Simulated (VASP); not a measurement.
# BiN in VASP: settings compared, part 2 of 3

VASP 6.6.1.

**4. Single point, PBE (volume scaled by 1.040)**

INCAR reads:

```
PREC = Accurate
ENCUT = 520
EDIFF = 1E-6
ISMEAR = 0
SIGMA = 0.05
LREAL = False
LASPH = True
NELM = 60
ALGO = Normal
ISIF = 2
LWAVE = False
LCHARG = False
GGA = PE
NBANDS = 17
```

KPOINTS reads:

```
regular mesh
0
Gamma
  12 12 10
```

POSCAR reads:

```
BiN
1.0
    3.5424123582      0.0000000000      0.0000000000
   -1.7712061791      3.0678190929      0.0000000000
    0.0000000000      0.0000000000      3.2948517599
Bi N
1 1
Direct
    0.0000000000      0.0000000000      0.0000000000
    0.6666666667      0.3333333333      0.5000000000
```

Potentials or basis: VASP PAW PBE potentials, release 64 (Bi_d, N).

On the command line:

```sh
cat potpaw_PBE.64/Bi_d/POTCAR potpaw_PBE.64/N/POTCAR > POTCAR
mpirun -np 1 vasp_std > vasp.out
```

OUTCAR:

```text
PREC = Accurate
   ENCUT = 520
   EDIFF = 1E-6
   ISMEAR = 0
   LREAL = False
   LASPH = True
   NELM = 60
   ISIF = 2
   GGA = PE

 ion  position               nearest neighbor table
   1  0.000  0.000  0.000-   2 2.63   2 2.63   2 2.63   2 2.63   2 2.63   2 2.63
   2  0.667  0.333  0.500-   1 2.63   1 2.63   1 2.63   1 2.63   1 2.63   1 2.63

  LATTYP: Found a hexagonal cell.
 ALAT       =     3.5424123582
 C/A-ratio  =     0.9301152511

  Lattice vectors:

 A1 = (   3.5424123582,   0.0000000000,   0.0000000000)
 A2 = (  -1.7712061791,   3.0678190929,   0.0000000000)
 A3 = (   0.0000000000,   0.0000000000,   3.2948517599)

Analysis of symmetry for initial positions (statically):
=====================================================================
 Subroutine PRICEL returns:
 Original cell was already a primitive cell.

 Routine SETGRP: Setting up the symmetry group for a
 hexagonal supercell.

 Subroutine GETGRP returns: Found 12 space group operations
 (whereof 12 operations were pure point group operations)
 out of a pool of 24 trial point group operations.

The static configuration has the point symmetry D_3h.

Analysis of symmetry for dynamics (positions and initial velocities):
=====================================================================
 Subroutine PRICEL returns:
 Original cell was already a primitive cell.

 Routine SETGRP: Setting up the symmetry group for a
 hexagonal supercell.

 Subroutine GETGRP returns: Found 12 space group operations
 (whereof 12 operations were pure point group operations)
 out of a pool of 24 trial point group operations.

The dynamic configuration has the point symmetry D_3h.

 Subroutine INISYM returns: Found 12 space group operations
 (whereof 12 operations are pure point group operations),
[... 105 lines left out ...]
   TEBEG  =    0.0;   TEEND  =   0.0 temperature during run
   PSTRESS=    0.0 pullay stress
   NELECT =      20.0000    total number of electrons
   NUPDOWN=      -1.0000    fix difference up-down
   EMIN   =  10.00;   EMAX   =-10.00  energy-range for DOS
   EFERMI =   0.00;   METHOD = LEGACY
   ISMEAR =     0;   SIGMA  =   0.05  broadening in eV -4-tet -1-fermi 0-gaus
   EFERMI_NEDOS =   21; number of points for ismear=-14 and -15
   IALGO  =     38    algorithm
   IMIX   =      4    mixing-type and parameters
     AMIX     =   0.40;   BMIX     =  1.00
     AMIX_MAG =   1.60;   BMIX_MAG =  1.00
  volume/ion in A,a.u.               =      17.90       120.82
  Fermi-wavevector in a.u.,A,eV,Ry     =   1.348228  2.547781 24.731554  1.817718
  Thomas-Fermi vector in A             =   2.475914
   LORBIT       =      0    0 simple, 1 ext, 2 COOP (PROOUT), +10 PAW based schemes
   GGA     = PE    functional components
   LHFCALC =     F    Hartree Fock is set to
   AEXX    =    0.0000 exact exchange contribution
   IVDW    =     0    specifies the selected vdW correction
   LEPSILON=     F    determine dielectric tensor
   LRPA    =     F    only Hartree local field effects (RPA)
 non-spin polarized calculation
 Gauss-broadening in eV      SIGMA  =   0.05
  energy-cutoff  :      520.00
  volume of cell :       35.81
 maximum number of plane-waves:       985
 NGX is ok and might be reduce to    28
   NGX = 13   NGY = 13   NGZ = 13

 number of electron      19.9999998 magnetization

 Free energy of the ion-electron system (eV)
  ---------------------------------------------------
  ext. energy  EPLUGINS =         0.00000000
  ---------------------------------------------------
  free energy    TOTEN  =       -10.24141981 eV

  energy without entropy =      -10.24091117  energy(sigma->0) =      -10.24116549

 E-fermi :   7.8158     XC(G=0): -10.9552

 val. band max:        7.7888538786   @ k =   0.1667   0.1667   0.2000
 cond. band min:       7.9500162103   @ k =   0.2500   0.2500   0.1000
 fundamental gap:      0.1611623317
 Fermi energy:         7.8158049231

 k-point     1 :       0.0000    0.0000    0.0000
  band No.  band energies     occupation
      1     -15.3314      2.00000
      2     -15.2042      2.00000
      3     -15.2042      2.00000
      4     -15.0423      2.00000
      5     -15.0423      2.00000
      6      -7.9043      2.00000
[... 457 lines left out ...]
      4     -15.0962      2.00000
      5     -15.0601      2.00000
      6      -6.4545      2.00000
[... 9 lines left out ...]
     16      21.1779      0.00000
     17      21.9475      0.00000

 [... further k-points ...]
[... 5 lines left out ...]
  --------------------------------------------------------------------------------------
  -------------------------------------------------------------------------------------
  Total       -0.8840227     -0.8840227     -0.8905228      0.0000000      0.0000000      0.0000000
  in kB      -39.5557146    -39.5557146    -39.8465655      0.0000000      0.0000000      0.0000000
  external PRESSURE =     -39.6526649 kB  Pullay stress =       0.0000000 kB

 VOLUME and BASIS-vectors are now :
 -----------------------------------------------------------------------------
  energy-cutoff  :      520.00
  volume of cell :       35.81
      direct lattice vectors                 reciprocal lattice vectors
     3.542412358  0.000000000  0.000000000     0.282293505  0.162982231  0.000000000
    -1.771206179  3.067819093  0.000000000     0.000000000  0.325964462  0.000000000
     0.000000000  0.000000000  3.294851760     0.000000000  0.000000000  0.303503791

 POSITION                                       TOTAL-FORCE (eV/Angst)
 -----------------------------------------------------------------------------------
      0.00000      0.00000      0.00000        -0.000000     -0.000000      0.000000
      1.77121      1.02261      1.64743         0.000000      0.000000      0.000000
 -----------------------------------------------------------------------------------
    total drift:                                0.000000     -0.000000      0.000000

  FREE ENERGIE OF THE ION-ELECTRON SYSTEM (eV)
  ---------------------------------------------------
  free  energy   TOTEN  =       -10.2414198068 eV

  energy  without entropy=      -10.2409111682  energy(sigma->0) =      -10.24116549
```

OSZICAR:

```text
N       E                     dE             d eps       ncg     rms          rms(c)
DAV:   1     0.162630605110E+03    0.16263E+03   -0.10700E+04  3893   0.143E+03
DAV:   2    -0.385515343200E+00   -0.16302E+03   -0.15749E+03  4319   0.365E+02
DAV:   3    -0.121878163847E+02   -0.11802E+02   -0.11690E+02  4607   0.995E+01
DAV:   4    -0.124441918548E+02   -0.25638E+00   -0.25623E+00  4889   0.156E+01
DAV:   5    -0.124523044031E+02   -0.81125E-02   -0.81122E-02  5287   0.258E+00    0.843E+00
DAV:   6    -0.107700378681E+02    0.16823E+01   -0.21087E+01  5525   0.232E+01    0.556E+00
DAV:   7    -0.102517013736E+02    0.51834E+00   -0.31230E+00  4422   0.851E+00    0.165E+00
DAV:   8    -0.102791918350E+02   -0.27490E-01   -0.49061E-01  4130   0.468E+00    0.202E+00
DAV:   9    -0.102413156918E+02    0.37876E-01   -0.66330E-02  4123   0.183E+00    0.318E-01
DAV:  10    -0.102413831727E+02   -0.67481E-04   -0.26083E-03  5064   0.325E-01    0.125E-01
DAV:  11    -0.102414353504E+02   -0.52178E-04   -0.42774E-04  4313   0.159E-01    0.634E-02
DAV:  12    -0.102414212567E+02    0.14094E-04   -0.82664E-05  4291   0.530E-02    0.115E-02
DAV:  13    -0.102414201720E+02    0.10847E-05   -0.31898E-06  4952   0.149E-02    0.523E-03
DAV:  14    -0.102414198068E+02    0.36520E-06   -0.15437E-07  2152   0.288E-03
   1 F= -.10241420E+02 E0= -.10241165E+02  d E =-.508639E-03
```

stdout:

```text
POSCAR found type information on POSCAR BiN
 POSCAR found :  2 types and       2 ions
 scaLAPACK will be used
 LDA part: xc-table for (Slater+PW92), standard interpolation
 POSCAR, INCAR and KPOINTS ok, starting setup
 FFT: planning ... GRIDC
 FFT: planning ... GRID_SOFT
 FFT: planning ... GRID
 WAVECAR not read
 entering main loop
```

Run time: 28 s. Hardware: 1 thread of Intel Xeon 6975P-C (Granite Rapids), shared host; peak memory 0.2 GiB.

Results:

- Free energy: -10.2414 eV
- Pressure: -4.0 GPa
- Band gap on the k mesh: zero (band 10 reaches 8.59 eV, above the bottom of band 11 at 6.29 eV)

Caveat: spin-orbit coupling is left out, which moves the levels of the heavy elements.

**5. Single point, PBE (volume scaled by 1.070)**

INCAR reads:

```
SYSTEM = BiN
PREC = Accurate ; ENCUT = 520
EDIFF = 1E-7 ; ISMEAR = 0
SIGMA = 0.05 ; LREAL = .FALSE.
LASPH = .TRUE. ; NELM = 60
ALGO = Normal ; ISIF = 2
LWAVE = .FALSE. ; LCHARG = .TRUE.
GGA = PE ; LELF = .TRUE.
LVHAR = .TRUE. ; NBANDS = 17
```

KPOINTS reads:

```
regular mesh
0
G
  12 12 10
  0 0 0
```

POSCAR reads:

```
BiN
1.0
    3.5812649274      0.0000000000      0.0000000000
   -1.7906324637      3.1014664048      0.0000000000
    0.0000000000      0.0000000000      3.3167416750
Bi N
1 1
Direct
    0.0000000000      0.0000000000      0.0000000000
    0.6666666667      0.3333333333      0.5000000000
```

Potentials or basis: VASP PAW PBE potentials, release 64 (Bi_d, N).

On the command line:

```sh
cat potpaw_PBE.64/Bi_d/POTCAR potpaw_PBE.64/N/POTCAR > POTCAR
mpirun -np 1 vasp_std > vasp.out
```

OUTCAR:

```text
SYSTEM = BiN
   PREC = Accurate
   ENCUT = 520
   EDIFF = 1E-7
   ISMEAR = 0
   LREAL = .FALSE.
   LASPH = .TRUE.
   NELM = 60
   ISIF = 2
   GGA = PE

 ion  position               nearest neighbor table
   1  0.000  0.000  0.000-   2 2.65   2 2.65   2 2.65   2 2.65   2 2.65   2 2.65
   2  0.667  0.333  0.500-   1 2.65   1 2.65   1 2.65   1 2.65   1 2.65   1 2.65

  LATTYP: Found a hexagonal cell.
 ALAT       =     3.5812649274
 C/A-ratio  =     0.9261369215

  Lattice vectors:

 A1 = (   3.5812649274,   0.0000000000,   0.0000000000)
 A2 = (  -1.7906324637,   3.1014664048,   0.0000000000)
 A3 = (   0.0000000000,   0.0000000000,   3.3167416750)

Analysis of symmetry for initial positions (statically):
=====================================================================
 Subroutine PRICEL returns:
 Original cell was already a primitive cell.

 Routine SETGRP: Setting up the symmetry group for a
 hexagonal supercell.

 Subroutine GETGRP returns: Found 12 space group operations
 (whereof 12 operations were pure point group operations)
 out of a pool of 24 trial point group operations.

[... 157 lines left out ...]
  ext. energy  EPLUGINS =         0.00000000
  ---------------------------------------------------
  free energy    TOTEN  =       -10.20860454 eV

  energy without entropy =      -10.20816527  energy(sigma->0) =      -10.20838491

 E-fermi :   7.4524     XC(G=0): -10.8115

 val. band max:        7.4331575902   @ k =   0.3333   0.1667   0.5000
 cond. band min:       7.5656016398   @ k =   0.2500   0.2500   0.1000
 fundamental gap:      0.1324440496
 Fermi energy:         7.4524340056

 k-point     1 :       0.0000    0.0000    0.0000
  band No.  band energies     occupation
      1     -15.6841      2.00000
      2     -15.5656      2.00000
      3     -15.5656      2.00000
      4     -15.4164      2.00000
      5     -15.4164      2.00000
      6      -8.0319      2.00000
[... 457 lines left out ...]
      4     -15.4640      2.00000
      5     -15.4324      2.00000
      6      -6.6409      2.00000
[... 9 lines left out ...]
     16      20.6774      0.00000
     17      21.4367      0.00000

 [... further k-points ...]
[... 5 lines left out ...]
  --------------------------------------------------------------------------------------
  -------------------------------------------------------------------------------------
  Total       -1.4678207     -1.4678207     -1.4768471      0.0000000      0.0000000      0.0000000
  in kB      -63.8364053    -63.8364053    -64.2289668      0.0000000      0.0000000      0.0000000
  external PRESSURE =     -63.9672591 kB  Pullay stress =       0.0000000 kB

 VOLUME and BASIS-vectors are now :
 -----------------------------------------------------------------------------
  energy-cutoff  :      520.00
  volume of cell :       36.84
      direct lattice vectors                 reciprocal lattice vectors
     3.581264927  0.000000000  0.000000000     0.279230948  0.161214063  0.000000000
    -1.790632464  3.101466405  0.000000000     0.000000000  0.322428126  0.000000000
     0.000000000  0.000000000  3.316741675     0.000000000  0.000000000  0.301500719

 POSITION                                       TOTAL-FORCE (eV/Angst)
 -----------------------------------------------------------------------------------
      0.00000      0.00000      0.00000        -0.000000      0.000000      0.000000
      1.79063      1.03382      1.65837         0.000000      0.000000      0.000000
 -----------------------------------------------------------------------------------
    total drift:                                0.000000     -0.000000      0.000000

  FREE ENERGIE OF THE ION-ELECTRON SYSTEM (eV)
  ---------------------------------------------------
  free  energy   TOTEN  =       -10.2086045422 eV

  energy  without entropy=      -10.2081652684  energy(sigma->0) =      -10.20838491
```

stdout:

```text
POSCAR found type information on POSCAR BiN
 POSCAR found :  2 types and       2 ions
 scaLAPACK will be used
 LDA part: xc-table for (Slater+PW92), standard interpolation
 POSCAR, INCAR and KPOINTS ok, starting setup
 FFT: planning ... GRIDC
 FFT: planning ... GRID_SOFT
 FFT: planning ... GRID
 WAVECAR not read
 entering main loop
```

It took 35 s on 1 thread of Intel Xeon 6975P-C (Granite Rapids), shared host; peak memory 0.2 GiB.

Results:

```yaml
Free_energy: -10.2086 eV
Pressure: -6.4 GPa
Band_gap_on_the_k_mesh: zero (band 10 reaches 8.16 eV, above the bottom of band 11 at 6.02 eV)
```

Caveat: spin-orbit coupling is left out, which moves the levels of the heavy elements.

[end of part 2 of 3]
